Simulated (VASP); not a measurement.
# SiC in VASP: relaxation of the atoms with PBEsol

Aim: the relaxation of the atoms of SiC with PBEsol.

All numbers are computed with VASP 6.6.1; they aren't measurements. Logs are shortened: lines on timing, memory, paths and dates and some standing lists are left out, and cuts for length are marked.

## Step 1: The cell of the first run

The cell holds a slab with vacuum, 20 atoms: a = 3.081 Å, b = 4.357 Å, c = 26.863 Å, α = 90.00°, β = 90.00°, γ = 90.00°.

## Step 2: Relaxation of the atoms, PBEsol

The input, INCAR:

```
SYSTEM = SiC
PREC     = Accurate       ! precision mode
ENCUT    = 520            ! plane-wave cutoff, eV
EDIFF    = 1E-7           ! SCF threshold, eV
ISMEAR   = -1             ! smearing method
SIGMA    = 0.05           ! smearing width, eV
LREAL    = Auto         
LASPH    = .TRUE.         ! aspherical terms in the spheres
NELM     = 80             ! most SCF steps
ALGO     = Normal         ! electronic algorithm
ISIF     = 2              ! what is computed and relaxed
LWAVE    = .FALSE.        ! write WAVECAR
LCHARG   = .FALSE.        ! write CHGCAR
GGA      = PS             ! functional
IBRION   = 2              ! ionic algorithm
NSW      = 100            ! ionic steps
EDIFFG   = -0.03          ! ionic threshold
KPAR     = 2
```

The input, KPOINTS:

```
Automatic mesh
0
G
  6 4 1
  0 0 0
```

The input, POSCAR:

```
SiC
1.0
    2.1784270000     -2.1784270000      0.0000000000
    0.0000000000      0.0000000000      4.3568530000
  -18.9953080000    -18.9953080000      0.0000000000
Si C
10 10
Direct
    0.9871060000      0.9956530000      0.7010470000
    0.9978910000      0.9998030000      0.4708220000
    0.0159320000      0.9894600000      0.2417500000
    0.0067550000      0.9956170000      0.5858770000
    0.9968110000      0.0015140000      0.3572300000
    0.5065280000      0.4918050000      0.6433890000
    0.4876680000      0.4956170000      0.4144070000
    0.4925820000      0.5017270000      0.7589850000
    0.4924160000      0.5009590000      0.5301320000
    0.4981320000      0.5039260000      0.2989410000
    0.9988660000      0.2523150000      0.6424900000
    0.0055480000      0.2516250000      0.4146220000
    0.0036850000      0.2432880000      0.7579360000
    0.9993120000      0.2509120000      0.5291240000
    0.0070080000      0.2461980000      0.2988860000
    0.4933070000      0.7493380000      0.5862090000
    0.5094430000      0.7587020000      0.3564780000
    0.4900150000      0.7492840000      0.7009060000
    0.5022350000      0.7497380000      0.4709680000
    0.4904930000      0.7474580000      0.2418240000
```

Potentials or basis: VASP PAW PBE potentials, release 64 (Si, C).

The run is started by

```console
> cat potpaw_PBE.64/Si/POTCAR potpaw_PBE.64/C/POTCAR > POTCAR
> mpirun -np 2 vasp_std > vasp.out
```

OUTCAR:

```text
SYSTEM = SiC
   PREC = Accurate
   ENCUT = 520
   EDIFF = 1E-7
   ISMEAR = -1
   LREAL = Auto
   LASPH = .TRUE.
   NELM = 80
   ISIF = 2
   GGA = PS
   IBRION = 2
   NSW = 100
   EDIFFG = -0.03

 ion  position               nearest neighbor table
   1  0.987  0.996  0.701-  18 1.87  13 1.87  18 1.88  11 1.93   6 3.04   8 3.06   6 3.07   8 3.08
                             4 3.09   8 3.10   6 3.10   8 3.12   6 3.13
   2  0.998  1.000  0.471-  12 1.87  19 1.88  19 1.90  14 1.91   7 3.04   5 3.05   7 3.07   7 3.07
                             4 3.09   9 3.10   7 3.10   9 3.10   9 3.11   9 3.12
   3  0.016  0.989  0.242-  20 1.80  15 1.90  20 1.93  10 3.01  10 3.06  10 3.10   5 3.10
   4  0.007  0.996  0.586-  16 1.84  14 1.89  11 1.89  16 1.91   9 3.02   9 3.05   9 3.07   6 3.07
                             6 3.07   2 3.09   1 3.09   6 3.09   6 3.10   9 3.10
   5  0.997  0.002  0.357-  17 1.84  12 1.89  15 1.90  17 1.90   7 3.05   2 3.05   7 3.07   7 3.08
                            10 3.08  10 3.09  10 3.10  10 3.10   3 3.10   7 3.11
   6  0.507  0.492  0.643-  11 1.84  11 1.88  16 1.90  18 1.91   9 3.04   1 3.04   1 3.07   4 3.07
                             4 3.07   4 3.09   4 3.10   1 3.10   8 3.11   1 3.13
   7  0.488  0.496  0.414-  12 1.83  19 1.88  12 1.92  17 1.93   2 3.04   5 3.05   2 3.07   2 3.07
                             5 3.07   5 3.08   2 3.10  10 3.10   9 3.11   5 3.11
   8  0.493  0.502  0.759-  13 1.88  18 1.90  13 1.94   1 3.06   1 3.08   1 3.10   6 3.11   1 3.12

   9  0.492  0.501  0.530-  16 1.85  14 1.87  14 1.90  19 1.92   4 3.02   6 3.04   4 3.05   4 3.07
                             2 3.10   4 3.10   2 3.10   7 3.11   2 3.11   2 3.12
  10  0.498  0.504  0.299-  20 1.87  15 1.88  17 1.90  15 1.93   3 3.01   3 3.06   5 3.08   5 3.09
                             3 3.10   5 3.10   7 3.10   5 3.10
  11  0.999  0.252  0.642-   6 1.84   6 1.88   4 1.89   1 1.93
  12  0.006  0.252  0.415-   7 1.83   2 1.87   5 1.89   7 1.92
  13  0.004  0.243  0.758-   1 1.87   8 1.88   8 1.94
  14  0.999  0.251  0.529-   9 1.87   4 1.89   9 1.90   2 1.91
  15  0.007  0.246  0.299-  10 1.88   5 1.90   3 1.90  10 1.93
  16  0.493  0.749  0.586-   4 1.84   9 1.85   6 1.90   4 1.91
  17  0.509  0.759  0.356-   5 1.84   5 1.90  10 1.90   7 1.93
  18  0.490  0.749  0.701-   1 1.87   1 1.88   8 1.90   6 1.91
  19  0.502  0.750  0.471-   2 1.88   7 1.88   2 1.90   9 1.92
  20  0.490  0.747  0.242-   3 1.80  10 1.87   3 1.93

  LATTYP: Found a simple orthorhombic cell.
 ALAT       =     3.0807610080
 B/A-ratio  =     1.4142132378
 C/A-ratio  =     8.7197358461

  Lattice vectors:

 A1 = (   2.1784270000,  -2.1784270000,   0.0000000000)
 A2 = (   0.0000000000,   0.0000000000,   4.3568530000)
 A3 = ( -18.9953080000, -18.9953080000,   0.0000000000)

Analysis of symmetry for initial positions (statically):
=====================================================================
 Subroutine PRICEL returns:
 Original cell was already a primitive cell.

 Routine SETGRP: Setting up the symmetry group for a
 simple orthorhombic supercell.

 Subroutine GETGRP returns: Found  1 space group operations
 (whereof  1 operations were pure point group operations)
 out of a pool of  8 trial point group operations.

The static configuration has the point symmetry C_1 .

Analysis of symmetry for dynamics (positions and initial velocities):
=====================================================================
 Subroutine PRICEL returns:
 Original cell was already a primitive cell.

 Routine SETGRP: Setting up the symmetry group for a
 simple orthorhombic supercell.

 Subroutine GETGRP returns: Found  1 space group operations
 (whereof  1 operations were pure point group operations)
 out of a pool of  8 trial point group operations.

The dynamic configuration has the point symmetry C_1 .

 Subroutine INISYM returns: Found  1 space group operations
 (whereof  1 operations are pure point group operations),
 and found     1 'primitive' translations

----------------------------------------------------------------------------------------

                                     Primitive cell

  volume of cell :     360.5722

  direct lattice vectors                    reciprocal lattice vectors
     2.178427000 -2.178427000  0.000000000     0.229523413 -0.229523413  0.000000000
     0.000000000  0.000000000  4.356853000     0.000000000  0.000000000  0.229523466
   -18.995308000-18.995308000  0.000000000    -0.026322290 -0.026322290  0.000000000

  length of vectors
     3.080761008  4.356853000 26.863422195     0.324595124  0.229523466  0.037225339

  position of ions in fractional coordinates (direct lattice)
     0.987106000  0.995653000  0.701047000
     0.997891000  0.999803000  0.470822000
     0.015932000  0.989460000  0.241750000
[... 53 lines left out ...]
     0.000000000  0.000000000  0.057380866     0.000000000  0.250000000  0.000000000
    -0.026322290 -0.026322290  0.000000000     0.000000000  0.000000000  1.000000000

  Length of vectors
     0.054099187  0.057380866  0.037225339

  Shift w.r.t. Gamma in fractional coordinates (k-lattice)
     0.000000000  0.000000000  0.000000000

 Subroutine IBZKPT returns following result:
 ===========================================

 Found     14 irreducible k-points:

 Following reciprocal coordinates:
            Coordinates               Weight
  0.000000  0.000000  0.000000      1.000000
  0.166667  0.000000  0.000000      2.000000
  0.333333  0.000000  0.000000      2.000000
  0.500000  0.000000  0.000000      1.000000
  0.000000  0.250000  0.000000      2.000000
  0.166667  0.250000  0.000000      2.000000
  0.166667 -0.250000  0.000000      2.000000
  0.333333  0.250000  0.000000      2.000000
  0.333333 -0.250000  0.000000      2.000000
  0.500000  0.250000  0.000000      2.000000
  0.000000  0.500000  0.000000      1.000000
  0.166667  0.500000  0.000000      2.000000
  0.333333  0.500000  0.000000      2.000000
  0.500000  0.500000  0.000000      1.000000
   k-points           NKPTS =     14   k-points in BZ     NKDIM =     14   number of bands    NBANDS=     51
   number of dos      NEDOS =    301   number of ions     NIONS =     20
   total plane-waves  NPLWV = 153600
   dimension x,y,z NGX =    24 NGY =   32 NGZ =  200
   dimension x,y,z NGXF=    48 NGYF=   64 NGZF=  400
   ions per type =              10  10
   NGX,Y,Z   is equivalent  to a cutoff of  12.95, 12.21, 12.38 a.u.
   NGXF,Y,Z  is equivalent  to a cutoff of  25.90, 24.42, 24.75 a.u.
 SYSTEM =  SiC
   PREC   = accura    normal or accurate (medium, high low for compatibility)
   ISTART =      0    job   : 0-new  1-cont  2-samecut
   ICHARG =      2    charge: 1-file 2-atom 10-const
   ISPIN  =      1    spin polarized calculation?
   LNONCOLLINEAR =      F non collinear calculations
   LSORBIT =      F    spin-orbit coupling
   LASPH  =      T    aspherical Exc in radial PAW
   ENCUT  =  520.0 eV  38.22 Ry    6.18 a.u.   5.73  8.10 49.95*2*pi/ulx,y,z
   NELM   =     80;   NELMIN=  2; NELMDL= -5     # of ELM steps
   EDIFF  = 0.1E-06   stopping-criterion for ELM
   LREAL  =      T    real-space projection
   EDIFFG = -.3E-01   stopping-criterion for IOM
   NSW    =    100    number of steps for IOM
   IBRION =      2    ionic relax: 0-MD 1-quasi-New 2-CG
   NFREE  =      1    steps in history (QN), initial steepest desc. (CG)
   ISIF   =      2    stress and relaxation
   ISYM   =      2    0-nonsym 1-usesym 2-fastsym
   POTIM  = 0.5000    time-step for ionic-motion
   TEBEG  =    0.0;   TEEND  =   0.0 temperature during run
   PSTRESS=    0.0 pullay stress
   NELECT =      80.0000    total number of electrons
   NUPDOWN=      -1.0000    fix difference up-down
   EMIN   =  10.00;   EMAX   =-10.00  energy-range for DOS
   EFERMI =   0.00;   METHOD = LEGACY
   ISMEAR =    -1;   SIGMA  =   0.05  broadening in eV -4-tet -1-fermi 0-gaus
   EFERMI_NEDOS =   21; number of points for ismear=-14 and -15
   IALGO  =     38    algorithm
   IMIX   =      4    mixing-type and parameters
     AMIX     =   0.40;   BMIX     =  1.00
     AMIX_MAG =   1.60;   BMIX_MAG =  1.00
  volume/ion in A,a.u.               =      18.03       121.66
  Fermi-wavevector in a.u.,A,eV,Ry     =   0.991077  1.872864 13.364100  0.982234
  Thomas-Fermi vector in A             =   2.122793
   LORBIT       =      0    0 simple, 1 ext, 2 COOP (PROOUT), +10 PAW based schemes
   GGA     = PS    functional components
   LHFCALC =     F    Hartree Fock is set to
   AEXX    =    0.0000 exact exchange contribution
   IVDW    =     0    specifies the selected vdW correction
   LEPSILON=     F    determine dielectric tensor
   LRPA    =     F    only Hartree local field effects (RPA)
 conjugate gradient relaxation of ions
 non-spin polarized calculation
  energy-cutoff  :      520.00
  volume of cell :      360.57
 maximum number of plane-waves:      9788
 NGX is ok and might be reduce to    24

--------------------------------------- Ionic step        1  -------------------------------------------

 number of electron      80.0000002 magnetization

 Free energy of the ion-electron system (eV)
  ---------------------------------------------------
  ext. energy  EPLUGINS =         0.00000000
  ---------------------------------------------------
  free energy    TOTEN  =      -152.31341096 eV

  energy without entropy =     -152.29793246  energy(sigma->0) =     -152.30567171

------------------------ aborting loop because EDIFF is reached ----------------------------------------

  FORCE on cell =-STRESS in cart. coord.  units (eV):
  Direction    XX          YY          ZZ          XY          YZ          ZX
  --------------------------------------------------------------------------------------
  -------------------------------------------------------------------------------------
  Total       -3.4939036     -2.5858674     -6.3747593     -1.8110504     -0.3238277     -0.0190322
  in kB      -15.5249158    -11.4901205    -28.3257959     -8.0472755     -1.4389055     -0.0845681
  external PRESSURE =     -18.4469440 kB  Pullay stress =       0.0000000 kB
[... 143 lines left out ...]
  FREE ENERGIE OF THE ION-ELECTRON SYSTEM (eV)
  ---------------------------------------------------
  free  energy   TOTEN  =      -153.4263706834 eV

  energy  without entropy=     -153.4188705206  energy(sigma->0) =     -153.42262060

[... ionic steps 4 to 17 ...]

--------------------------------------- Ionic step       18  -------------------------------------------

 number of electron      79.9999992 magnetization

------------------------ aborting loop because EDIFF is reached ----------------------------------------
[... 103 lines left out ...]
--------------------------------------- Ionic step       20  -------------------------------------------

 number of electron      79.9999992 magnetization

 Free energy of the ion-electron system (eV)
  ---------------------------------------------------
  ext. energy  EPLUGINS =         0.00000000
  ---------------------------------------------------
  free energy    TOTEN  =      -153.86293103 eV

  energy without entropy =     -153.85878143  energy(sigma->0) =     -153.86085623

 E-fermi :   2.6614     XC(G=0):  -7.1822

 val. band max:        2.5019493377   @ k =   0.5000   0.5000   0.0000
 cond. band min:       2.8016170222   @ k =   0.5000   0.0000   0.0000
 fundamental gap:      0.2996676845
 Fermi energy:         2.6613863436

 k-point     1 :       0.0000    0.0000    0.0000
  band No.  band energies     occupation
      1     -13.3107      2.00000
      2     -13.0267      2.00000
      3     -12.5138      2.00000
      4     -11.7425      2.00000
      5     -10.7349      2.00000
      6      -9.6589      2.00000
[... 792 lines left out ...]
  FREE ENERGIE OF THE ION-ELECTRON SYSTEM (eV)
  ---------------------------------------------------
  free  energy   TOTEN  =      -153.8629310251 eV

  energy  without entropy=     -153.8587814304  energy(sigma->0) =     -153.86085623

 reached required accuracy - stopping structural energy minimisation
```

Wall time 34 min (2 MPI ranks of Intel Xeon Platinum 8488C (Sapphire Rapids), shared host); peak memory 0.5 GiB.

What came out:

```
Free energy                  : -153.8629 eV
Energy gained by relaxing    : 77.5 meV/atom
Ionic steps                  : 20
Largest force after relaxing : 0.027 eV/Å
Band gap on the k mesh       : 0.30 eV (least direct gap 0.59 eV)
```

Forces in eV/Å, atoms in the order of the input:
```
Si   0.000  0.004  0.000
Si  -0.005 -0.003  0.001
Si  -0.012  0.011  0.004
Si   0.007  0.000 -0.023
Si  -0.016 -0.020  0.007
Si   0.014  0.011 -0.005
Si  -0.004 -0.004 -0.011
Si   0.010 -0.002  0.013
Si   0.000  0.003 -0.003
Si  -0.003 -0.006 -0.001
C    0.016  0.011  0.008
C   -0.013 -0.006  0.005
C    0.002 -0.002  0.017
C   -0.004 -0.005 -0.010
C   -0.015 -0.013 -0.002
C    0.009 -0.005 -0.011
C   -0.013 -0.009  0.012
C    0.021  0.016  0.007
C   -0.003  0.010 -0.006
C    0.009  0.008 -0.001
```

Step by step:
```csv
step,energy change (eV),largest force (eV/Å),pressure (GPa)
1,0.0000,3.5506,-1.84
2,-1.1037,1.8069,-0.76
3,-1.1130,1.8561,-0.91
4,-1.4728,0.9913,-0.12
5,-1.4741,1.0391,-0.06
6,-1.5088,0.8965,-0.01
7,-1.5239,0.4554,-0.05
8,-1.5341,0.3829,-0.02
9,-1.5357,0.2261,-0.03
10,-1.5417,0.1283,0.02
11,-1.5420,0.1536,0.03
12,-1.5442,0.0755,0.10
13,-1.5443,0.0831,0.11
14,-1.5459,0.0558,0.18
15,-1.5463,0.1178,0.22
16,-1.5474,0.0669,0.27
17,-1.5481,0.0864,0.34
18,-1.5490,0.0509,0.37
19,-1.5492,0.0583,0.39
20,-1.5495,0.0274,0.39
```

Final structure:
```yaml
crystal:
  lattice:
    - [2.17843, -2.17843, 0.00000]
    - [0.00000, 0.00000, 4.35685]
    - [-18.99531, -18.99531, 0.00000]
  atoms:
    - { symbol: Si, position: [0.99737, 0.00296, 0.70320] }
    - { symbol: Si, position: [0.99977, 0.00277, 0.47134] }
    - { symbol: Si, position: [0.00117, 0.95415, 0.25090] }
    - { symbol: Si, position: [0.99798, 0.00396, 0.58644] }
    - { symbol: Si, position: [0.00029, 0.00077, 0.35677] }
    - { symbol: Si, position: [0.49771, 0.50078, 0.64340] }
    - { symbol: Si, position: [0.50014, 0.50362, 0.41375] }
    - { symbol: Si, position: [0.49681, 0.45287, 0.74933] }
    - { symbol: Si, position: [0.49896, 0.50293, 0.52884] }
    - { symbol: Si, position: [0.50064, 0.50377, 0.29700] }
    - { symbol: C, position: [0.99772, 0.25019, 0.64400] }
    - { symbol: C, position: [0.00020, 0.25314, 0.41380] }
    - { symbol: C, position: [0.99689, 0.25723, 0.75853] }
    - { symbol: C, position: [0.99893, 0.25283, 0.52875] }
    - { symbol: C, position: [0.00065, 0.25942, 0.29846] }
    - { symbol: C, position: [0.49795, 0.75349, 0.58637] }
    - { symbol: C, position: [0.50035, 0.75030, 0.35622] }
    - { symbol: C, position: [0.49733, 0.75847, 0.70178] }
    - { symbol: C, position: [0.49984, 0.75267, 0.47143] }
    - { symbol: C, position: [0.50104, 0.75864, 0.24173] }
```

Caveat: there is no dipole correction, which matters where the two faces differ; semilocal functionals underestimate gaps, and a narrow one can read as zero; the PAW data sets were made with another functional, which shifts forces and pressure a little.
